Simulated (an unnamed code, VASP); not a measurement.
**Zr2N in VASP and in the unnamed code**

```
Zr N
1.0
     4.80602    0.00000    0.00000
     0.00000    4.80602    0.00000
     0.00000    0.00000    3.84374
Zr N
4 2
Direct
  0.29123 0.29123 0.00000
  0.70877 0.70877 0.00000
  0.79123 0.20877 0.50000
  0.20877 0.79123 0.50000
  0.00000 0.00000 0.00000
  0.50000 0.50000 0.50000
```

Alike in both runs: functional PBEsol; k mesh 1 × 1 × 1; occupations gaussian, width 0.1 eV; no spin polarisation.

The unnamed code relaxed the structure, and its values are those at the end. VASP's run is a single point on that final structure, the one shown.

|  | VASP | unnamed code |
| --- | --- | --- |
| version | VASP 6.6.1 | unnamed code |
| potentials or method | VASP PAW PBE potentials, release 64 (Zr_sv, N) | scalar-relativistic, plane waves, PAW |
| plane-wave cutoff (eV) | 520 | 420 |
| valence electrons in the cell | 58 | 58 |

```tsv
	VASP	unnamed code	unnamed code less VASP
gap on the k mesh at the Fermi level (eV)	0.57	0.57	+0.002
least direct gap on the mesh (eV)	0.57	0.57	+0.002
pressure (GPa)	0.4	0.0	-0.37
rms of the force components (eV/Å)	0.015	0.000	-0.0154
```

VASP's potentials were made for PBE, not for PBEsol. With one functional, cell and mesh, what is left measures potentials, basis and numerics.

The k mesh is coarse, so the values compare programs but aren't converged.

Cost of the runs:

|  | VASP | unnamed code |
| --- | --- | --- |
| wall time | not given | 8.8 s |
| run on | 1 core | 1 thread |
| processor | AMD EPYC 9R45 (Zen 5) | Arm Neoverse V1 |
| launch command | `mpirun -np 1 vasp_gam > vasp.out` | `dft run input.yaml --threads 1 --pin off --max-ram 2560MiB --backend cpu --events-out ev --progress --plain --runs-dir out` |

Each run was timed once on a host shared with other jobs, which can slow it. The unnamed code's time covers its whole relaxation, of 14 steps. The unnamed code was a development build. These times show the scale of the cost.
